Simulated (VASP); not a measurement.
Write the native input for VASP 6.6.1 that does the following.

```yaml
Task: relaxation of cell and atoms
Functional: PBE
Potentials_or_basis: VASP PAW PBE potentials, release 64 (Zn, S)
Cutoff: 500 eV
k_mesh: 5 × 5 × 5
Occupations: gaussian, width 0.2 eV
Spin: no spin polarisation
Dipole_correction: no
Further_INCAR_settings: ALGO = Normal; EDIFF = 1e-07; IBRION = 2; EDIFFG = -0.08; NSW = 36; ISIF = 3
```

The structure of Zn2S lies in POSCAR:

```
Zn2S
1.0
    2.4039685400      1.3879318800      3.0954083300
   -2.4039685400      1.3879318800      3.0954083300
    0.0000000000     -2.7758637700      3.0954083300
Zn S
2 1
Direct
    0.1323488600      0.1323488600      0.1323488600
    0.8676511400      0.8676511400      0.8676511400
    0.5000000000      0.5000000000      0.5000000000
```

The cell was generated, and may not be a known phase.

These files were run (other wordings do the same):

INCAR

```
SYSTEM = Zn2S
ALGO = Normal
EDIFF = 1E-7
EDIFFG = -0.08
ENCUT = 500
GGA = PE
GGA_COMPAT = .FALSE.
IBRION = 2
ISIF = 3
ISMEAR = 0
LASPH = .TRUE.
LCHARG = .FALSE.
LREAL = .FALSE.
LWAVE = .FALSE.
NELM = 120
NELMIN = 4
NSW = 36
PREC = Accurate
SIGMA = 0.2
```

KPOINTS

```
k-points
0
G
  5 5 5
  0 0 0
```

Potentials or basis: VASP PAW PBE potentials, release 64 (Zn, S).

Command:

```bash
$ cat potpaw_PBE.64/Zn/POTCAR potpaw_PBE.64/S/POTCAR > POTCAR
$ mpirun -np 1 vasp_std > vasp.out
```

Results of the run:

```
Relaxed volume                        : 17.69 Å³/atom
Relaxed cell                          : a = 3.782 Å, b = 3.782 Å, c = 3.782 Å, α = 83.32°, β = 83.32°, γ = 83.32°
Space group after relaxing (to 0.1 Å) : R-3m (No. 166)
Energy gained by relaxing             : 188.1 meV/atom
Ionic steps                           : 19
Pressure after relaxing               : 0.1 GPa
Largest force after relaxing          : 0.048 eV/Å
Band gap on the k mesh                : zero (bands 15 and 16 overlap by 1.25 eV)
```

Caveat: the relaxation stopped at a loose force limit of 0.08 eV/Å, so its end isn't a converged minimum.

Wall time 4.5 min on 1 thread of Intel Xeon 8259CL, on a shared host, peak memory 0.18 GiB.
